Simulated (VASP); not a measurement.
# ZnCdO (P4_2/mmc) in VASP: further runs

The runs below take ZnCdO through relaxation of cell and atoms, single point, with PBE.

All numbers are computed with VASP 6.6.1; they aren't measurements. Logs are shortened: lines on timing, memory, paths and dates and some standing lists are left out, and cuts for length are marked.

### Step 1. The cell of the first run

It takes space group P4_2/mmc (No. 131, tetragonal). The conventional cell has a = 3.512 Å, b = 3.512 Å, c = 10.340 Å, α = 90.00°, β = 90.00°, γ = 90.00°. Zn (site symmetry mmm) has 2 O at 1.76 Å within 2.3 Å. Within 4.1 Å of Cd (site symmetry -4m2) lie 4 O at 3.13 Å and 4 Cd at 3.51 Å and 8 Zn at 3.58 Å. O (site symmetry mmm) has 2 Zn at 1.76 Å within 2.3 Å.

The cell was generated, and may not be a known phase.

### Step 2. Relaxation of cell and atoms, PBE

Contents of INCAR:

```
  ALGO = Normal
  EDIFF = 1E-6
  EDIFFG = -0.01
  ENCUT = 600
  GGA = PE
  IBRION = 2
  ISIF = 3
  ISMEAR = 0
  LASPH = True
  LCHARG = False
  LREAL = False
  LWAVE = False
  NELM = 60
  NSW = 100
  PREC = Accurate
  SIGMA = 0.1
```

Contents of KPOINTS:

```
k-points
0
Gamma
  10 10 4
```

Contents of POSCAR:

```
ZnCdO
1.0
    3.5119044367      0.0000000000      0.0000000000
    0.0000000000      3.5119044367      0.0000000000
    0.0000000000      0.0000000000     10.3402402292
Zn Cd O
2 2 2
Direct
    0.5000000000      0.5000000000      0.0000000000
    0.5000000000      0.5000000000      0.5000000000
    0.0000000000      0.0000000000      0.2500000000
    0.0000000000      0.0000000000      0.7500000000
    0.0000000000      0.5000000000      0.0000000000
    0.5000000000      0.0000000000      0.5000000000
```

Potentials or basis: VASP PAW PBE potentials, release 64 (Zn, Cd, O).

Started as:

```
$ cat potpaw_PBE.64/Zn/POTCAR potpaw_PBE.64/Cd/POTCAR potpaw_PBE.64/O/POTCAR > POTCAR
$ mpirun -np 1 vasp_std > vasp.out
```

OUTCAR:

```text
EDIFF = 1E-6
   EDIFFG = -0.01
   ENCUT = 600
   GGA = PE
   IBRION = 2
   ISIF = 3
   ISMEAR = 0
   LASPH = True
   LREAL = False
   NELM = 60
   NSW = 100
   PREC = Accurate

 ion  position               nearest neighbor table
   1  0.500  0.500  0.000-   5 1.76   5 1.76
   2  0.500  0.500  0.500-   6 1.76   6 1.76
   3  0.000  0.000  0.250-
   4  0.000  0.000  0.750-
   5  0.000  0.500  0.000-   1 1.76   1 1.76
   6  0.500  0.000  0.500-   2 1.76   2 1.76

  LATTYP: Found a simple tetragonal cell.
 ALAT       =     3.5119044367
 C/A-ratio  =     2.9443398633

  Lattice vectors:

 A1 = (   3.5119044367,   0.0000000000,   0.0000000000)
 A2 = (   0.0000000000,   3.5119044367,   0.0000000000)
 A3 = (   0.0000000000,   0.0000000000,  10.3402402292)

Analysis of symmetry for initial positions (statically):
=====================================================================
 Subroutine PRICEL returns:
 Original cell was already a primitive cell.

 Routine SETGRP: Setting up the symmetry group for a
 simple tetragonal supercell.

 Subroutine GETGRP returns: Found 16 space group operations
 (whereof  8 operations were pure point group operations)
 out of a pool of 16 trial point group operations.

The static configuration has the point symmetry D_2h.
 The point group associated with its full space group is D_4h.

Analysis of symmetry for dynamics (positions and initial velocities):
=====================================================================
 Subroutine PRICEL returns:
 Original cell was already a primitive cell.

 Routine SETGRP: Setting up the symmetry group for a
 simple tetragonal supercell.

 Subroutine GETGRP returns: Found 16 space group operations
 (whereof  8 operations were pure point group operations)
 out of a pool of 16 trial point group operations.

The dynamic configuration has the point symmetry D_2h.
 The point group associated with its full space group is D_4h.

 Subroutine INISYM returns: Found 16 space group operations
 (whereof  8 operations are pure point group operations),
 and found     1 'primitive' translations

----------------------------------------------------------------------------------------

                                     Primitive cell

  volume of cell :     127.5311

  direct lattice vectors                    reciprocal lattice vectors
     3.511904437  0.000000000  0.000000000     0.284745789  0.000000000  0.000000000
     0.000000000  3.511904437  0.000000000     0.000000000  0.284745789  0.000000000
     0.000000000  0.000000000 10.340240229     0.000000000  0.000000000  0.096709552

  length of vectors
     3.511904437  3.511904437 10.340240229     0.284745789  0.284745789  0.096709552

  position of ions in fractional coordinates (direct lattice)
     0.500000000  0.500000000  0.000000000
     0.500000000  0.500000000  0.500000000
     0.000000000  0.000000000  0.250000000
     0.000000000  0.000000000  0.750000000
     0.000000000  0.500000000  0.000000000
     0.500000000  0.000000000  0.500000000

  ion indices of the primitive-cell ions
   primitive index   ion index
                 1           1
                 2           2
                 3           3
                 4           4
                 5           5
                 6           6

----------------------------------------------------------------------------------------

 KPOINTS: k-points

Automatic generation of k-mesh.
 Grid dimensions read from file:
 generate k-points for:   10   10    4

 Generating k-lattice:

  Cartesian coordinates                     Fractional coordinates (reciprocal lattice)
     0.028474579  0.000000000  0.000000000     0.100000000  0.000000000  0.000000000
     0.000000000  0.028474579  0.000000000     0.000000000  0.100000000  0.000000000
     0.000000000  0.000000000  0.024177388     0.000000000  0.000000000  0.250000000

  Length of vectors
     0.028474579  0.028474579  0.024177388

  Shift w.r.t. Gamma in fractional coordinates (k-lattice)
     0.000000000  0.000000000  0.000000000

 Subroutine IBZKPT returns following result:
 ===========================================

 Found     63 irreducible k-points:

 Following reciprocal coordinates:
            Coordinates               Weight
  0.000000  0.000000  0.000000      1.000000
  0.100000  0.000000  0.000000      4.000000
  0.200000  0.000000  0.000000      4.000000
  0.300000  0.000000  0.000000      4.000000
  0.400000  0.000000  0.000000      4.000000
  0.500000  0.000000  0.000000      2.000000
[... 16 lines left out ...]
  0.100000  0.000000  0.250000      8.000000
  0.200000  0.000000  0.250000      8.000000
 [... further k-points ...]
   k-points           NKPTS =     63   k-points in BZ     NKDIM =     63   number of bands    NBANDS=     36
   number of dos      NEDOS =    301   number of ions     NIONS =      6
   total plane-waves  NPLWV =  65856
   dimension x,y,z NGX =    28 NGY =   28 NGZ =   84
   dimension x,y,z NGXF=    56 NGYF=   56 NGZF=  168
   ions per type =               2   2   2
   NGX,Y,Z   is equivalent  to a cutoff of  13.25, 13.25, 13.51 a.u.
   NGXF,Y,Z  is equivalent  to a cutoff of  26.51, 26.51, 27.01 a.u.
 SYSTEM =  unknown system
   PREC   = accura    normal or accurate (medium, high low for compatibility)
   ISTART =      0    job   : 0-new  1-cont  2-samecut
   ICHARG =      2    charge: 1-file 2-atom 10-const
   ISPIN  =      1    spin polarized calculation?
   LNONCOLLINEAR =      F non collinear calculations
   LSORBIT =      F    spin-orbit coupling
   LASPH  =      T    aspherical Exc in radial PAW
   ENCUT  =  600.0 eV  44.10 Ry    6.64 a.u.   7.01  7.01 20.65*2*pi/ulx,y,z
   NELM   =     60;   NELMIN=  2; NELMDL= -5     # of ELM steps
   EDIFF  = 0.1E-05   stopping-criterion for ELM
   LREAL  =      F    real-space projection
   EDIFFG = -.1E-01   stopping-criterion for IOM
   NSW    =    100    number of steps for IOM
   IBRION =      2    ionic relax: 0-MD 1-quasi-New 2-CG
   NFREE  =      1    steps in history (QN), initial steepest desc. (CG)
   ISIF   =      3    stress and relaxation
   ISYM   =      2    0-nonsym 1-usesym 2-fastsym
   POTIM  = 0.5000    time-step for ionic-motion
   TEBEG  =    0.0;   TEEND  =   0.0 temperature during run
   PSTRESS=    0.0 pullay stress
   NELECT =      60.0000    total number of electrons
   NUPDOWN=      -1.0000    fix difference up-down
   EMIN   =  10.00;   EMAX   =-10.00  energy-range for DOS
   EFERMI =   0.00;   METHOD = LEGACY
   ISMEAR =     0;   SIGMA  =   0.10  broadening in eV -4-tet -1-fermi 0-gaus
   EFERMI_NEDOS =   21; number of points for ismear=-14 and -15
   IALGO  =     38    algorithm
   IMIX   =      4    mixing-type and parameters
     AMIX     =   0.40;   BMIX     =  1.00
     AMIX_MAG =   1.60;   BMIX_MAG =  1.00
  volume/ion in A,a.u.               =      21.26       143.44
  Fermi-wavevector in a.u.,A,eV,Ry     =   1.273268  2.406128 22.057929  1.621212
  Thomas-Fermi vector in A             =   2.406101
   LORBIT       =      0    0 simple, 1 ext, 2 COOP (PROOUT), +10 PAW based schemes
   GGA     = PE    functional components
   LHFCALC =     F    Hartree Fock is set to
   AEXX    =    0.0000 exact exchange contribution
   IVDW    =     0    specifies the selected vdW correction
   LEPSILON=     F    determine dielectric tensor
   LRPA    =     F    only Hartree local field effects (RPA)
 conjugate gradient relaxation of ions
 non-spin polarized calculation
 Gauss-broadening in eV      SIGMA  =   0.10
  energy-cutoff  :      600.00
  volume of cell :      127.53
 maximum number of plane-waves:      4284
   NGX = 15   NGY = 15   NGZ = 41

--------------------------------------- Ionic step        1  -------------------------------------------

 number of electron      60.0000036 magnetization

 Free energy of the ion-electron system (eV)
  ---------------------------------------------------
  ext. energy  EPLUGINS =         0.00000000
  ---------------------------------------------------
  free energy    TOTEN  =       -15.78059999 eV

  energy without entropy =      -15.77277541  energy(sigma->0) =      -15.77668770

------------------------ aborting loop because EDIFF is reached ----------------------------------------

  FORCE on cell =-STRESS in cart. coord.  units (eV):
  Direction    XX          YY          ZZ          XY          YZ          ZX
  --------------------------------------------------------------------------------------
  -------------------------------------------------------------------------------------
  Total        0.6187662      0.6187662      0.2022405      0.0000000      0.0000000      0.0000000
  in kB        7.7735818      7.7735818      2.5407547      0.0000000      0.0000000      0.0000000
  external PRESSURE =       6.0293061 kB  Pullay stress =       0.0000000 kB
[... 65 lines left out ...]
  energy  without entropy=      -15.7759305151  energy(sigma->0) =      -15.77972608

--------------------------------------- Ionic step        3  -------------------------------------------

 number of electron      60.0000035 magnetization

 Free energy of the ion-electron system (eV)
  ---------------------------------------------------
  ext. energy  EPLUGINS =         0.00000000
  ---------------------------------------------------
  free energy    TOTEN  =       -15.78356784 eV

  energy without entropy =      -15.77594715  energy(sigma->0) =      -15.77975750

 E-fermi :   0.8904     XC(G=0):  -9.2081

 val. band max:        0.8879027254   @ k =   0.5000   0.3000   0.2500
 cond. band min:       0.8977377132   @ k =   0.4000   0.4000   0.2500
 fundamental gap:      0.0098349878
 Fermi energy:         0.8904183791

 k-point     1 :       0.0000    0.0000    0.0000
  band No.  band energies     occupation
      1     -18.1867      2.00000
      2     -18.1805      2.00000
      3      -7.5709      2.00000
      4      -7.5652      2.00000
      5      -7.3992      2.00000
      6      -7.3859      2.00000
[... 925 lines left out ...]
     35       5.4250      0.00000
     36       6.7980      0.00000

 [... further k-points ...]

------------------------ aborting loop because EDIFF is reached ----------------------------------------

  FORCE on cell =-STRESS in cart. coord.  units (eV):
  Direction    XX          YY          ZZ          XY          YZ          ZX
  --------------------------------------------------------------------------------------
  -------------------------------------------------------------------------------------
  Total       -0.0276358     -0.0276358      0.0547813      0.0000000      0.0000000      0.0000000
  in kB       -0.3436075     -0.3436075      0.6811191      0.0000000      0.0000000      0.0000000
  external PRESSURE =      -0.0020319 kB  Pullay stress =       0.0000000 kB
[... 21 lines left out ...]
  FREE ENERGIE OF THE ION-ELECTRON SYSTEM (eV)
  ---------------------------------------------------
  free  energy   TOTEN  =       -15.7835678398 eV

  energy  without entropy=      -15.7759471503  energy(sigma->0) =      -15.77975750

 reached required accuracy - stopping structural energy minimisation
```

It took 9.6 min on 1 thread of Intel Xeon 8259CL, shared host; peak memory 0.48 GiB.

Results:

| Item | Value |
| --- | --- |
| Free energy | -15.7836 eV |
| Relaxed volume | 21.48 Å³/atom |
| Relaxed cell | a = 3.528 Å, b = 3.528 Å, c = 10.355 Å, α = 90.00°, β = 90.00°, γ = 90.00° |
| Space group after relaxing (to 0.1 Å) | P4_2/mmc (No. 131) |
| Energy gained by relaxing | 0.5 meV/atom |
| Ionic steps | 3 |
| Pressure after relaxing | 0.0 GPa |
| Band gap on the k mesh | zero (bands 30 and 31 overlap by 1.88 eV) |

Step by step:
| step | energy change (eV) | largest force (eV/Å) | pressure (GPa) | volume (Å³) |
| --- | --- | --- | --- | --- |
| 1 | 0.0000 | 0.0000 | 0.60 | 127.53 |
| 2 | -0.0029 | 0.0000 | -0.05 | 129.01 |
| 3 | -0.0030 | 0.0000 | 0.00 | 128.86 |

Final structure:
```
CELL_PARAMETERS angstrom
3.52759 0.00000 0.00000
0.00000 3.52759 0.00000
0.00000 0.00000 10.35533
ATOMIC_POSITIONS crystal
Zn 0.50000 0.50000 0.00000
Zn 0.50000 0.50000 0.50000
Cd 0.00000 0.00000 0.25000
Cd 0.00000 0.00000 0.75000
O 0.00000 0.50000 0.00000
O 0.50000 0.00000 0.50000
```

Levels at points of the mesh, in eV from the Fermi level:
| k point | band 27 | band 28 | band 29 | band 30 | band 31 | band 32 | band 33 | band 34 |
| --- | --- | --- | --- | --- | --- | --- | --- | --- |
| (0.00, 0.00, 0.00) | -4.16 | -3.00 | -3.00 | -1.59 | -1.11 | 1.54 | 2.73 | 6.25 |
| (0.50, 0.00, 0.00) | -2.97 | -1.88 | -1.22 | -0.82 | -0.12 | -0.12 | 2.74 | 2.75 |
| (0.50, 0.50, 0.00) | -2.34 | -2.34 | 0.61 | 0.61 | 0.89 | 1.50 | 2.51 | 2.51 |
| (0.00, 0.00, 0.50) | -3.00 | -3.00 | -2.84 | -2.84 | 0.23 | 0.23 | 4.38 | 4.38 |
| (0.50, 0.00, 0.50) | -2.87 | -1.88 | -1.65 | -0.75 | -0.43 | 0.73 | 2.30 | 3.36 |
| (0.50, 0.50, 0.50) | -2.35 | -2.35 | 0.77 | 0.77 | 1.18 | 1.18 | 2.08 | 2.08 |

### Step 3. Single point, PBE

This run uses another cell than the first one, of 21.90 Å³/atom.

Contents of INCAR:

```
SYSTEM = ZnCdO
PREC     = Accurate       ! precision mode
ENCUT    = 700            ! plane-wave cutoff, eV
EDIFF    = 1E-6           ! SCF threshold, eV
ISMEAR   = 0              ! smearing method
SIGMA    = 0.1            ! smearing width, eV
LREAL    = .False.        ! projectors in reciprocal space
LASPH    = .True.         ! aspherical terms in the spheres
NELM     = 120            ! most SCF steps
ALGO     = Normal         ! electronic algorithm
ISIF     = 2              ! what is computed and relaxed
LWAVE    = .False.        ! write WAVECAR
LCHARG   = .True.         ! write CHGCAR
GGA      = PE             ! functional
LELF     = .True.         ! ELF
LVHAR    = .True.       
NBANDS   = 47             ! bands
GGA_COMPAT= .False.
```

Contents of KPOINTS:

```
Automatic mesh
0
Gamma
  10 10 4
  0 0 0
```

Edit POSCAR of step 2 so:

```diff
@@ -2,5 +2,5 @@
 1.0
-    3.5119044367      0.0000000000      0.0000000000
-    0.0000000000      3.5119044367      0.0000000000
-    0.0000000000      0.0000000000     10.3402402292
+    3.5004243141      0.0000000000      0.0000000000
+    0.0000000000      3.5004243141      0.0000000000
+    0.0000000000      0.0000000000     10.7239881928
 Zn Cd O
```

Potentials or basis: VASP PAW PBE potentials, release 64 (Zn, Cd_sv_GW, O).

Started as:

```
$ cat potpaw_PBE.64/Zn/POTCAR potpaw_PBE.64/Cd_sv_GW/POTCAR potpaw_PBE.64/O/POTCAR > POTCAR
$ mpirun -np 1 vasp_std > vasp.out
```

Run time: 12 min. Hardware: 1 thread of Intel Xeon 6975P-C (Granite Rapids), shared host; peak memory 0.67 GiB.

Results (log left out):

```
Free energy            : -15.8845 eV
Pressure               : 0.4 GPa
Band gap on the k mesh : zero (bands 38 and 39 overlap by 1.92 eV)
```

Stress tensor (GPa, compression positive):
```
 0.66  0.00  0.00
 0.00  0.66  0.00
 0.00  0.00 -0.09
```

Levels at points of the mesh, in eV from the Fermi level:
| k point | band 35 | band 36 | band 37 | band 38 | band 39 | band 40 | band 41 | band 42 |
| --- | --- | --- | --- | --- | --- | --- | --- | --- |
| (0.00, 0.00, 0.00) | -4.16 | -2.97 | -2.97 | -1.79 | -1.04 | 1.41 | 2.53 | 5.92 |
| (0.50, 0.00, 0.00) | -2.86 | -1.81 | -1.26 | -0.88 | -0.13 | -0.08 | 2.78 | 2.82 |
| (0.50, 0.50, 0.00) | -2.26 | -2.26 | 0.76 | 0.76 | 1.00 | 1.51 | 2.48 | 2.48 |
| (0.00, 0.00, 0.50) | -2.97 | -2.97 | -2.89 | -2.89 | 0.16 | 0.16 | 4.10 | 4.10 |
| (0.50, 0.00, 0.50) | -2.78 | -1.81 | -1.63 | -0.67 | -0.54 | 0.65 | 2.38 | 3.33 |
| (0.50, 0.50, 0.50) | -2.27 | -2.27 | 0.89 | 0.89 | 1.24 | 1.24 | 2.10 | 2.10 |
